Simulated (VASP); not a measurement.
# Au (Pm-3m) in VASP: a series of runs

Au is run at these levels: PBE; tasks: single point, relaxation of cell and atoms.

Program: VASP 6.6.1. These are calculated values, not measurements. Logs are shortened: lines on timing, memory, paths and dates and some standing lists are left out, and cuts for length are marked.

## (1) The cell of the first run

The structure is cubic, space group Pm-3m (No. 221). Conventional cell: a = 2.748 Å, b = 2.748 Å, c = 2.748 Å, α = 90.00°, β = 90.00°, γ = 90.00°. Within 3.6 Å of Au (site symmetry m-3m) lie 6 Au at 2.75 Å.

## (2) Single point, PBE

INCAR reads:

```
PREC = Accurate
ENCUT = 500
EDIFF = 1E-6
ISMEAR = 0
SIGMA = 0.1
LREAL = F
LASPH = T
NELM = 120
ALGO = Normal
ISIF = 2
LWAVE = F
LCHARG = T
GGA = PE
LELF = T
LVHAR = T
NBANDS = 12
GGA_COMPAT = F
```

KPOINTS reads:

```
regular mesh
0
Gamma
  12 12 12
```

POSCAR reads:

```
Au
1.0
    2.7482068275      0.0000000000      0.0000000000
    0.0000000000      2.7482068275      0.0000000000
    0.0000000000      0.0000000000      2.7482068275
Au
1
Direct
    0.5000000000      0.5000000000      0.5000000000
```

Potentials or basis: VASP PAW PBE potentials, release 64 (Au).

On the command line:

```sh
$ cat potpaw_PBE.64/Au/POTCAR > POTCAR
$ mpirun -np 1 vasp_std > vasp.out
```

OUTCAR:

```text
PREC = Accurate
   ENCUT = 500
   EDIFF = 1E-6
   ISMEAR = 0
   LREAL = F
   LASPH = T
   NELM = 120
   ISIF = 2
   GGA = PE

 ion  position               nearest neighbor table
   1  0.500  0.500  0.500-

  LATTYP: Found a simple cubic cell.
 ALAT       =     2.7482068275

  Lattice vectors:

 A1 = (   2.7482068275,   0.0000000000,   0.0000000000)
 A2 = (   0.0000000000,   2.7482068275,   0.0000000000)
 A3 = (   0.0000000000,   0.0000000000,   2.7482068275)

Analysis of symmetry for initial positions (statically):
=====================================================================
 Subroutine PRICEL returns:
 Original cell was already a primitive cell.

 Routine SETGRP: Setting up the symmetry group for a
 simple cubic supercell.

 Subroutine GETGRP returns: Found 48 space group operations
 (whereof 48 operations were pure point group operations)
 out of a pool of 48 trial point group operations.

The static configuration has the point symmetry O_h .

Analysis of symmetry for dynamics (positions and initial velocities):
=====================================================================
 Subroutine PRICEL returns:
 Original cell was already a primitive cell.

 Routine SETGRP: Setting up the symmetry group for a
 simple cubic supercell.

 Subroutine GETGRP returns: Found 48 space group operations
 (whereof 48 operations were pure point group operations)
 out of a pool of 48 trial point group operations.

The dynamic configuration has the point symmetry O_h .

 Subroutine INISYM returns: Found 48 space group operations
 (whereof 48 operations are pure point group operations),
 and found     1 'primitive' translations

----------------------------------------------------------------------------------------

                                     Primitive cell

  volume of cell :      20.7562

  direct lattice vectors                    reciprocal lattice vectors
     2.748206827  0.000000000  0.000000000     0.363873632  0.000000000  0.000000000
     0.000000000  2.748206827  0.000000000     0.000000000  0.363873632  0.000000000
     0.000000000  0.000000000  2.748206827     0.000000000  0.000000000  0.363873632

  length of vectors
     2.748206827  2.748206827  2.748206827     0.363873632  0.363873632  0.363873632

  position of ions in fractional coordinates (direct lattice)
     0.500000000  0.500000000  0.500000000

  ion indices of the primitive-cell ions
[... 74 lines left out ...]
   EDIFF  = 0.1E-05   stopping-criterion for ELM
   LREAL  =      F    real-space projection
   EDIFFG = 0.1E-04   stopping-criterion for IOM
   NSW    =      0    number of steps for IOM
   IBRION =     -1    ionic relax: 0-MD 1-quasi-New 2-CG
   NFREE  =      0    steps in history (QN), initial steepest desc. (CG)
   ISIF   =      2    stress and relaxation
   ISYM   =      2    0-nonsym 1-usesym 2-fastsym
   POTIM  = 0.5000    time-step for ionic-motion
   TEBEG  =    0.0;   TEEND  =   0.0 temperature during run
   PSTRESS=    0.0 pullay stress
   NELECT =      11.0000    total number of electrons
   NUPDOWN=      -1.0000    fix difference up-down
   EMIN   =  10.00;   EMAX   =-10.00  energy-range for DOS
   EFERMI =   0.00;   METHOD = LEGACY
   ISMEAR =     0;   SIGMA  =   0.10  broadening in eV -4-tet -1-fermi 0-gaus
   EFERMI_NEDOS =   21; number of points for ismear=-14 and -15
   IALGO  =     38    algorithm
   IMIX   =      4    mixing-type and parameters
     AMIX     =   0.40;   BMIX     =  1.00
     AMIX_MAG =   1.60;   BMIX_MAG =  1.00
  volume/ion in A,a.u.               =      20.76       140.07
  Fermi-wavevector in a.u.,A,eV,Ry     =   1.324818  2.503544 23.880177  1.755143
  Thomas-Fermi vector in A             =   2.454325
   LORBIT       =      0    0 simple, 1 ext, 2 COOP (PROOUT), +10 PAW based schemes
   GGA     = PE    functional components
   LHFCALC =     F    Hartree Fock is set to
   AEXX    =    0.0000 exact exchange contribution
   IVDW    =     0    specifies the selected vdW correction
   LEPSILON=     F    determine dielectric tensor
   LRPA    =     F    only Hartree local field effects (RPA)
 non-spin polarized calculation
 Gauss-broadening in eV      SIGMA  =   0.10
  energy-cutoff  :      500.00
  volume of cell :       20.76
 maximum number of plane-waves:       552
   NGX = 11   NGY = 11   NGZ = 11

 number of electron      10.9999996 magnetization

 Free energy of the ion-electron system (eV)
  ---------------------------------------------------
  ext. energy  EPLUGINS =         0.00000000
  ---------------------------------------------------
  free energy    TOTEN  =        -3.02136502 eV

  energy without entropy =       -3.01947135  energy(sigma->0) =       -3.02041819

 E-fermi :   6.2997     XC(G=0): -11.4269

 val. band max:        6.2735260957   @ k =   0.5000   0.0833   0.0000
 cond. band min:       6.3372422951   @ k =   0.4167   0.1667   0.1667
 fundamental gap:      0.0637161995
 Fermi energy:         6.2997359370

 k-point     1 :       0.0000    0.0000    0.0000
  band No.  band energies     occupation
      1      -1.4746      2.00000
      2       0.6702      2.00000
      3       0.6702      2.00000
      4       4.8304      2.00000
      5       4.8304      2.00000
      6       4.8304      2.00000
      7      20.1138      0.00000
      8      20.1138      0.00000
      9      20.1138      0.00000
     10      24.9197      0.00000
     11      27.3552      0.00000
     12      27.3552      0.00000
[... 331 lines left out ...]
 k-point    24 :       0.4167    0.3333    0.0000
  band No.  band energies     occupation
      1       1.1732      2.00000
      2       1.3184      2.00000
      3       3.6755      2.00000
      4       3.9445      2.00000
      5       4.1660      2.00000
      6       6.8479      0.00000
      7      11.2185      0.00000
      8      15.8193      0.00000
      9      20.0020      0.00000
     10      25.8537      0.00000
     11      28.2549      0.00000
     12      28.4961      0.00000

 [... further k-points ...]
[... 5 lines left out ...]
  --------------------------------------------------------------------------------------
  -------------------------------------------------------------------------------------
  Total       -0.0309717     -0.0309717     -0.0309717      0.0000000     -0.0000000     -0.0000000
  in kB       -2.3907103     -2.3907103     -2.3907103      0.0000000     -0.0000000     -0.0000000
  external PRESSURE =      -2.3907103 kB  Pullay stress =       0.0000000 kB

 VOLUME and BASIS-vectors are now :
 -----------------------------------------------------------------------------
  energy-cutoff  :      500.00
  volume of cell :       20.76
      direct lattice vectors                 reciprocal lattice vectors
     2.748206827  0.000000000  0.000000000     0.363873632  0.000000000  0.000000000
     0.000000000  2.748206827  0.000000000     0.000000000  0.363873632  0.000000000
     0.000000000  0.000000000  2.748206827     0.000000000  0.000000000  0.363873632

 POSITION                                       TOTAL-FORCE (eV/Angst)
 -----------------------------------------------------------------------------------
      1.37410      1.37410      1.37410         0.000000      0.000000      0.000000
 -----------------------------------------------------------------------------------
    total drift:                               -0.000000      0.000000     -0.000000

  FREE ENERGIE OF THE ION-ELECTRON SYSTEM (eV)
  ---------------------------------------------------
  free  energy   TOTEN  =        -3.0213650236 eV

  energy  without entropy=       -3.0194713499  energy(sigma->0) =       -3.02041819
```

stdout:

```text
POSCAR found type information on POSCAR Au
 POSCAR found :  1 types and       1 ions
 scaLAPACK will be used
 LDA part: xc-table for (Slater+PW92), standard interpolation
 POSCAR, INCAR and KPOINTS ok, starting setup
 FFT: planning ... GRIDC
 FFT: planning ... GRID_SOFT
 FFT: planning ... GRID
 WAVECAR not read
 entering main loop
```

Wall time 5.3 s (1 thread of Intel Xeon 6975P-C (Granite Rapids), shared host); peak memory 0.14 GiB.

What came out:

| Property | Result |
| --- | --- |
| Free energy | -3.0214 eV |
| Pressure | -0.2 GPa |

Caveat: spin-orbit coupling is left out, which moves the levels of the heavy elements.

## (3) Relaxation of cell and atoms, PBE

This run uses another cell than the first one, of 30.44 Å³/atom, 1.467 times its volume.

INCAR reads:

```
PREC     = Accurate       # precision mode
ENCUT    = 500            # plane-wave cutoff, eV
EDIFF    = 1E-7           # SCF threshold, eV
ISMEAR   = 0              # smearing method
SIGMA    = 0.1            # smearing width, eV
LREAL    = False          # projectors in reciprocal space
LASPH    = True           # aspherical terms in the spheres
NELM     = 120            # most SCF steps
ALGO     = Normal         # electronic algorithm
ISIF     = 3              # what is computed and relaxed
LWAVE    = False          # write WAVECAR
LCHARG   = False          # write CHGCAR
GGA      = PE             # functional
IBRION   = 2              # ionic algorithm
NSW      = 90             # ionic steps
EDIFFG   = -0.0325        # ionic threshold
GGA_COMPAT= False        
NELMIN   = 4
```

KPOINTS reads:

```
Automatic mesh
0
Gamma
  6 6 6
```

POSCAR reads:

```
Au
1.0
    3.1224362699      0.0000000000      0.0000000000
    0.0000000000      3.1224362699      0.0000000000
    0.0000000000      0.0000000000      3.1224362699
Au
1
Direct
    0.5000000000      0.5000000000      0.5000000000
```

Potentials or basis: VASP PAW PBE potentials, release 64 (Au).

On the command line:

```sh
$ cat potpaw_PBE.64/Au/POTCAR > POTCAR
$ mpirun -np 1 vasp_std > vasp.out
```

OUTCAR:

```text
PREC = Accurate
   ENCUT = 500
   EDIFF = 1E-7
   ISMEAR = 0
   LREAL = False
   LASPH = True
   NELM = 120
   ISIF = 3
   GGA = PE
   IBRION = 2
   NSW = 90
   EDIFFG = -0.0325
   NELMIN = 4

 ion  position               nearest neighbor table
   1  0.500  0.500  0.500-

  LATTYP: Found a simple cubic cell.
 ALAT       =     3.1224362699

  Lattice vectors:

 A1 = (   3.1224362699,   0.0000000000,   0.0000000000)
 A2 = (   0.0000000000,   3.1224362699,   0.0000000000)
 A3 = (   0.0000000000,   0.0000000000,   3.1224362699)

Analysis of symmetry for initial positions (statically):
=====================================================================
 Subroutine PRICEL returns:
 Original cell was already a primitive cell.

 Routine SETGRP: Setting up the symmetry group for a
 simple cubic supercell.

 Subroutine GETGRP returns: Found 48 space group operations
 (whereof 48 operations were pure point group operations)
 out of a pool of 48 trial point group operations.

The static configuration has the point symmetry O_h .

Analysis of symmetry for dynamics (positions and initial velocities):
=====================================================================
 Subroutine PRICEL returns:
 Original cell was already a primitive cell.

 Routine SETGRP: Setting up the symmetry group for a
 simple cubic supercell.

 Subroutine GETGRP returns: Found 48 space group operations
 (whereof 48 operations were pure point group operations)
 out of a pool of 48 trial point group operations.

The dynamic configuration has the point symmetry O_h .

 Subroutine INISYM returns: Found 48 space group operations
 (whereof 48 operations are pure point group operations),
 and found     1 'primitive' translations

----------------------------------------------------------------------------------------

                                     Primitive cell

  volume of cell :      30.4425

  direct lattice vectors                    reciprocal lattice vectors
     3.122436270  0.000000000  0.000000000     0.320262742  0.000000000  0.000000000
     0.000000000  3.122436270  0.000000000     0.000000000  0.320262742  0.000000000
[... 87 lines left out ...]
   TEBEG  =    0.0;   TEEND  =   0.0 temperature during run
   PSTRESS=    0.0 pullay stress
   NELECT =      11.0000    total number of electrons
   NUPDOWN=      -1.0000    fix difference up-down
   EMIN   =  10.00;   EMAX   =-10.00  energy-range for DOS
   EFERMI =   0.00;   METHOD = LEGACY
   ISMEAR =     0;   SIGMA  =   0.10  broadening in eV -4-tet -1-fermi 0-gaus
   EFERMI_NEDOS =   21; number of points for ismear=-14 and -15
   IALGO  =     38    algorithm
   IMIX   =      4    mixing-type and parameters
     AMIX     =   0.40;   BMIX     =  1.00
     AMIX_MAG =   1.60;   BMIX_MAG =  1.00
  volume/ion in A,a.u.               =      30.44       205.44
  Fermi-wavevector in a.u.,A,eV,Ry     =   1.166036  2.203489 18.499040  1.359641
  Thomas-Fermi vector in A             =   2.302555
   LORBIT       =      0    0 simple, 1 ext, 2 COOP (PROOUT), +10 PAW based schemes
   GGA     = PE    functional components
   LHFCALC =     F    Hartree Fock is set to
   AEXX    =    0.0000 exact exchange contribution
   IVDW    =     0    specifies the selected vdW correction
   LEPSILON=     F    determine dielectric tensor
   LRPA    =     F    only Hartree local field effects (RPA)
 conjugate gradient relaxation of ions
 non-spin polarized calculation
 Gauss-broadening in eV      SIGMA  =   0.10
  energy-cutoff  :      500.00
  volume of cell :       30.44
 maximum number of plane-waves:       804
 NGX is ok and might be reduce to    24
   NGX = 11   NGY = 11   NGZ = 11

--------------------------------------- Ionic step        1  -------------------------------------------

 number of electron      11.0000000 magnetization

 Free energy of the ion-electron system (eV)
  ---------------------------------------------------
  ext. energy  EPLUGINS =         0.00000000
  ---------------------------------------------------
  free energy    TOTEN  =        -2.43532287 eV

  energy without entropy =       -2.42936439  energy(sigma->0) =       -2.43234363

 E-fermi :   2.0272     XC(G=0):  -9.3656

 val. band max:        2.0046898895   @ k =   0.3333   0.3333   0.1667
 cond. band min:       2.9311298220   @ k =   0.5000   0.0000   0.0000
 fundamental gap:      0.9264399325
 Fermi energy:         2.0272210951

 k-point     1 :       0.0000    0.0000    0.0000
  band No.  band energies     occupation
      1      -2.8900      2.00000
      2      -1.4112      2.00000
      3      -1.4112      2.00000
      4       0.7389      2.00000
      5       0.7389      2.00000
      6       0.7389      2.00000
      7      13.9254      0.00000
      8      13.9254      0.00000
      9      13.9254      0.00000
[... 295 lines left out ...]
--------------------------------------- Ionic step        3  -------------------------------------------

 number of electron      11.0000002 magnetization

 Free energy of the ion-electron system (eV)
  ---------------------------------------------------
  ext. energy  EPLUGINS =         0.00000000
  ---------------------------------------------------
  free energy    TOTEN  =        -3.07111087 eV

  energy without entropy =       -3.06357710  energy(sigma->0) =       -3.06734398

 E-fermi :   6.1711     XC(G=0): -11.5321

 val. band max:        6.1524753442   @ k =   0.5000   0.5000   0.1667
 cond. band min:       6.1993036031   @ k =   0.5000   0.5000   0.3333
 fundamental gap:      0.0468282589
 Fermi energy:         6.1710701558

 k-point     1 :       0.0000    0.0000    0.0000
  band No.  band energies     occupation
      1      -1.3946      2.00000
      2       0.7062      2.00000
      3       0.7062      2.00000
      4       4.9739      2.00000
      5       4.9739      2.00000
      6       4.9739      2.00000
      7      20.4347      0.00000
      8      20.4347      0.00000
      9      20.4347      0.00000
[... 254 lines left out ...]
  FREE ENERGIE OF THE ION-ELECTRON SYSTEM (eV)
  ---------------------------------------------------
  free  energy   TOTEN  =        -3.0711108680 eV

  energy  without entropy=       -3.0635770992  energy(sigma->0) =       -3.06734398

 reached required accuracy - stopping structural energy minimisation
```

Wall time 6.4 s (1 thread of Intel Xeon 6975P-C (Granite Rapids), shared host); peak memory 0.14 GiB.

Results:

```yaml
Free_energy: -3.0711 eV
Relaxed_volume: 20.40 Å³/atom
Relaxed_cell: a = 2.733 Å, b = 2.733 Å, c = 2.733 Å, α = 90.00°, β = 90.00°, γ = 90.00°
Space_group_after_relaxing_to_0.05_Å: Pm-3m (No. 221)
Energy_gained_by_relaxing: 635.8 meV/atom
Ionic_steps: 3
Pressure_after_relaxing: 0.0 GPa
```

Step by step:
| step | energy change (eV) | largest force (eV/Å) | pressure (GPa) | volume (Å³) |
| --- | --- | --- | --- | --- |
| 1 | 0.0000 | 0.0000 | -13.28 | 30.44 |
| 2 | -0.6351 | 0.0000 | -0.99 | 20.62 |
| 3 | -0.6358 | 0.0000 | -0.01 | 20.40 |

Final structure:
```
CELL_PARAMETERS angstrom
2.73254 0.00000 0.00000
0.00000 2.73254 0.00000
0.00000 0.00000 2.73254
ATOMIC_POSITIONS crystal
Au 0.50000 0.50000 0.50000
```

Caveat: the volume moved by over 15 % at a fixed basis, so the end points are rough; spin-orbit coupling is left out, which moves the levels of the heavy elements.

(Continued in part 2 of 2.)
